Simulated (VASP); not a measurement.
# Co (P6_3/mmc) in VASP: notebook, part 2 of 2

VASP 6.6.1.

## 3. Single point, r2SCAN, collinear spin, ferromagnetic start

File POSCAR:

```
Co
1.0
    2.5070990100      0.0000000000      0.0000000000
   -1.2535495000      2.1712114300      0.0000000000
    0.0000000000      0.0000000000      4.0686000000
Co
2
Direct
    0.3333333300      0.6666666700      0.2500000000
    0.6666666700      0.3333333300      0.7500000000
```

File INCAR.step1:

```
SYSTEM = Co
ALGO     = Normal         ! electronic algorithm
EDIFF    = 1E-4           ! SCF threshold, eV
ENCUT    = 520            ! plane-wave cutoff, eV
GGA      = PE             ! functional
ISMEAR   = -1             ! smearing method
ISPIN    = 2              ! spin polarisation
LASPH    = .TRUE.         ! aspherical terms in the spheres
LCHARG   = .FALSE.        ! write CHGCAR
LMAXMIX  = 4              ! l up to which the mixer works
LREAL    = .FALSE.        ! projectors in reciprocal space
LWAVE    = .TRUE.         ! write WAVECAR
MAGMOM   = 0.39 0.39      ! initial moments
NBANDS   = 20             ! bands
NELM     = 150            ! most SCF steps
NUPDOWN  = 0.78           ! fixed moment
PREC     = Accurate       ! precision mode
SIGMA    = 0.1            ! smearing width, eV
```

File INCAR.step2:

```
SYSTEM = Co
ALGO     = Normal         ! electronic algorithm
EDIFF    = 1E-6           ! SCF threshold, eV
ENCUT    = 520            ! plane-wave cutoff, eV
ISIF     = 2              ! what is computed and relaxed
ISMEAR   = -1             ! smearing method
ISPIN    = 2              ! spin polarisation
ISTART   = 1            
LASPH    = .TRUE.         ! aspherical terms in the spheres
LCHARG   = .FALSE.        ! write CHGCAR
LMAXMIX  = 4              ! l up to which the mixer works
LMIXTAU  = .TRUE.       
LORBIT   = 11             ! projections on sites
LREAL    = .FALSE.        ! projectors in reciprocal space
LWAVE    = .FALSE.        ! write WAVECAR
MAGMOM   = 0.39 0.39      ! initial moments
METAGGA  = R2SCAN         ! meta-GGA
NBANDS   = 20             ! bands
NELM     = 150            ! most SCF steps
NUPDOWN  = 0.78           ! fixed moment
PREC     = Accurate       ! precision mode
SIGMA    = 0.1            ! smearing width, eV
```

File KPOINTS:

```
k-points
0
G
  13 13 7
  0 0 0
```

Potentials or basis: VASP PAW PBE potentials, release 64 (Co).

The run is started by

```sh
$ cat potpaw_PBE.64/Co/POTCAR > POTCAR
$ cp INCAR.step1 INCAR
$ mpirun -np 1 vasp_std > vasp.out
$ cp INCAR.step2 INCAR
$ mpirun -np 1 vasp_std > vasp.out
```

OUTCAR:

```text
SYSTEM = Co
   EDIFF = 1E-6
   ENCUT = 520
   ISIF = 2
   ISMEAR = -1
   ISPIN = 2
   ISTART = 1
   LASPH = .TRUE.
   LORBIT = 11
   LREAL = .FALSE.
   METAGGA = R2SCAN
   NELM = 150
   NUPDOWN = 0.78
   PREC = Accurate

 ion  position               nearest neighbor table
   1  0.333  0.667  0.250-   2 2.50   2 2.50   2 2.50   2 2.50   2 2.50   2 2.50
   2  0.667  0.333  0.750-   1 2.50   1 2.50   1 2.50   1 2.50   1 2.50   1 2.50

  LATTYP: Found a hexagonal cell.
 ALAT       =     2.5070990100
 C/A-ratio  =     1.6228318003

  Lattice vectors:

 A1 = (   2.5070990100,   0.0000000000,   0.0000000000)
 A2 = (  -1.2535495000,   2.1712114300,   0.0000000000)
 A3 = (   0.0000000000,   0.0000000000,   4.0686000000)

Analysis of symmetry for initial positions (statically):
=====================================================================
 Subroutine PRICEL returns:
 Original cell was already a primitive cell.

 Routine SETGRP: Setting up the symmetry group for a
 hexagonal supercell.

 Subroutine GETGRP returns: Found 24 space group operations
 (whereof 12 operations were pure point group operations)
 out of a pool of 24 trial point group operations.

The static configuration has the point symmetry D_3d.
 The point group associated with its full space group is D_6h.

Analysis of symmetry for dynamics (positions and initial velocities):
=====================================================================
 Subroutine PRICEL returns:
 Original cell was already a primitive cell.

 Routine SETGRP: Setting up the symmetry group for a
 hexagonal supercell.

 Subroutine GETGRP returns: Found 24 space group operations
 (whereof 12 operations were pure point group operations)
 out of a pool of 24 trial point group operations.

The dynamic configuration has the point symmetry D_3d.
 The point group associated with its full space group is D_6h.

Analysis of structural, dynamic, and magnetic symmetry:
=====================================================================
 Subroutine PRICEL returns:
 Original cell was already a primitive cell.

 Routine SETGRP: Setting up the symmetry group for a
 hexagonal supercell.

 Subroutine GETGRP returns: Found 24 space group operations
 (whereof 12 operations were pure point group operations)
 out of a pool of 24 trial point group operations.

The overall configuration has the point symmetry D_3d.
 The point group associated with its full space group is D_6h.

 Subroutine INISYM returns: Found 24 space group operations
 (whereof 12 operations are pure point group operations),
 and found     1 'primitive' translations

----------------------------------------------------------------------------------------

                                     Primitive cell

  volume of cell :      22.1472

  direct lattice vectors                    reciprocal lattice vectors
     2.507099010  0.000000000  0.000000000     0.398867375  0.230286185  0.000000000
    -1.253549500  2.171211430  0.000000000     0.000000000  0.460572373  0.000000000
     0.000000000  0.000000000  4.068600000     0.000000000  0.000000000  0.245784791

  length of vectors
     2.507099010  2.507099005  4.068600000     0.460572372  0.460572373  0.245784791

  position of ions in fractional coordinates (direct lattice)
     0.333333330  0.666666670  0.250000000
     0.666666670  0.333333330  0.750000000

  ion indices of the primitive-cell ions
[... 64 lines left out ...]
   NGXF,Y,Z  is equivalent  to a cutoff of  26.52, 26.52, 24.52 a.u.
 SYSTEM =  Co
   PREC   = accura    normal or accurate (medium, high low for compatibility)
   ISTART =      1    job   : 0-new  1-cont  2-samecut
   ICHARG =      0    charge: 1-file 2-atom 10-const
   ISPIN  =      2    spin polarized calculation?
   LNONCOLLINEAR =      F non collinear calculations
   LSORBIT =      F    spin-orbit coupling
   LASPH  =      T    aspherical Exc in radial PAW
   ENCUT  =  520.0 eV  38.22 Ry    6.18 a.u.   4.66  4.66  7.56*2*pi/ulx,y,z
   NELM   =    150;   NELMIN=  2; NELMDL=  0     # of ELM steps
   EDIFF  = 0.1E-05   stopping-criterion for ELM
   LREAL  =      F    real-space projection
   EDIFFG = 0.1E-04   stopping-criterion for IOM
   NSW    =      0    number of steps for IOM
   IBRION =     -1    ionic relax: 0-MD 1-quasi-New 2-CG
   NFREE  =      0    steps in history (QN), initial steepest desc. (CG)
   ISIF   =      2    stress and relaxation
   ISYM   =      2    0-nonsym 1-usesym 2-fastsym
   POTIM  = 0.5000    time-step for ionic-motion
   TEBEG  =    0.0;   TEEND  =   0.0 temperature during run
   PSTRESS=    0.0 pullay stress
   NELECT =      18.0000    total number of electrons
   NUPDOWN=       0.7800    fix difference up-down
   EMIN   =  10.00;   EMAX   =-10.00  energy-range for DOS
   EFERMI =   0.00;   METHOD = LEGACY
   ISMEAR =    -1;   SIGMA  =   0.10  broadening in eV -4-tet -1-fermi 0-gaus
   EFERMI_NEDOS =   21; number of points for ismear=-14 and -15
   IALGO  =     38    algorithm
   IMIX   =      4    mixing-type and parameters
     AMIX     =   0.40;   BMIX     =  1.00
     AMIX_MAG =   1.60;   BMIX_MAG =  1.00
  volume/ion in A,a.u.               =      11.07        74.73
  Fermi-wavevector in a.u.,A,eV,Ry     =   1.527775  2.887077 31.757320  2.334097
  Thomas-Fermi vector in A             =   2.635625
   LORBIT       =     11    0 simple, 1 ext, 2 COOP (PROOUT), +10 PAW based schemes
   METAGGA = R2SCAN    functional components
   LHFCALC =     F    Hartree Fock is set to
   AEXX    =    0.0000 exact exchange contribution
   IVDW    =     0    specifies the selected vdW correction
   LEPSILON=     F    determine dielectric tensor
   LRPA    =     F    only Hartree local field effects (RPA)
 spin polarized calculation
  energy-cutoff  :      520.00
  volume of cell :       22.15
 maximum number of plane-waves:       608
 NGX is ok and might be reduce to    20

 number of electron      18.0000002 magnetization       0.7800000

 Free energy of the ion-electron system (eV)
  ---------------------------------------------------
  ext. energy  EPLUGINS =         0.00000000
  ---------------------------------------------------
  free energy    TOTEN  =       -25.40698591 eV

  energy without entropy =      -25.23652042  energy(sigma->0) =      -25.32175316

 E-fermi :   9.8447     XC(G=0): -14.4713

 val. band max:        9.8395402207   @ k =   0.0769   0.0769   0.4286
 cond. band min:       9.4575119226   @ k =   0.3077   0.3077   0.2857
 fundamental gap:     -0.3820282980
 Fermi energy:         9.4575091284

 spin component 1

 k-point     1 :       0.0000    0.0000    0.0000
  band No.  band energies     occupation
      1       0.6775      1.00000
      2       4.9925      1.00000
      3       7.7037      1.00000
      4       7.7037      1.00000
      5       7.7834      1.00000
      6       8.0214      1.00000
[... 541 lines left out ...]
     19      37.4265      0.00000
     20      38.3435      0.00000

 [... further k-points ...]

 spin component 2

 k-point     1 :       0.0000    0.0000    0.0000
  band No.  band energies     occupation
      1       0.4704      1.00000
      2       5.0737      1.00000
      3       8.0264      1.00000
      4       8.1644      1.00000
      5       8.1644      1.00000
      6       8.4988      1.00000
[... 541 lines left out ...]
     19      37.5528      0.00000
     20      38.5037      0.00000

 [... further k-points ...]
[... 5 lines left out ...]
  --------------------------------------------------------------------------------------
  -------------------------------------------------------------------------------------
  Total       -2.9919411     -2.9919411     -2.9271737     -0.0000000      0.0000000      0.0000000
  in kB     -216.4437377   -216.4437372   -211.7583157     -0.0000005      0.0000000      0.0000000
  external PRESSURE =    -214.8819302 kB  Pullay stress =       0.0000000 kB

 VOLUME and BASIS-vectors are now :
 -----------------------------------------------------------------------------
  energy-cutoff  :      520.00
  volume of cell :       22.15
      direct lattice vectors                 reciprocal lattice vectors
     2.507099010  0.000000000  0.000000000     0.398867375  0.230286185  0.000000000
    -1.253549500  2.171211430  0.000000000     0.000000000  0.460572373  0.000000000
     0.000000000  0.000000000  4.068600000     0.000000000  0.000000000  0.245784791

 POSITION                                       TOTAL-FORCE (eV/Angst)
 -----------------------------------------------------------------------------------
     -0.00000      1.44747      1.01715         0.000000      0.000000      0.000000
      1.25355      0.72374      3.05145        -0.000000     -0.000000      0.000000
 -----------------------------------------------------------------------------------
    total drift:                                0.000000     -0.000000     -0.000000

  FREE ENERGIE OF THE ION-ELECTRON SYSTEM (eV)
  ---------------------------------------------------
  free  energy   TOTEN  =       -25.4069859070 eV

  energy  without entropy=      -25.2365204217  energy(sigma->0) =      -25.32175316

 total charge

# of ion       s       p       d       tot
------------------------------------------
    1        0.493   0.520   7.265   8.278
    2        0.493   0.520   7.265   8.278
--------------------------------------------------
tot          0.986   1.039  14.531  16.556

 magnetization (x)

# of ion       s       p       d       tot
------------------------------------------
    1       -0.007  -0.029   0.449   0.413
    2       -0.007  -0.029   0.449   0.413
--------------------------------------------------
tot         -0.014  -0.059   0.899   0.826
```

Wall time 4.2 min (1 thread of AMD EPYC 7R13 (Zen 3), shared host); peak memory 0.16 GiB.

Results:

```
Free energy                                           : -25.4070 eV
Pressure                                              : -21.5 GPa
Net moment                                            : 0.78 μB per cell
Site moments                                          : Co +0.41 μB
Valence electrons inside the program's atomic spheres : Co 8.28
```

Caveat: the cell stands under tension; the PAW data sets were made with another functional, which shifts forces and pressure a little; the total moment is fixed, so each spin has its own Fermi level and the state may be an excited one.
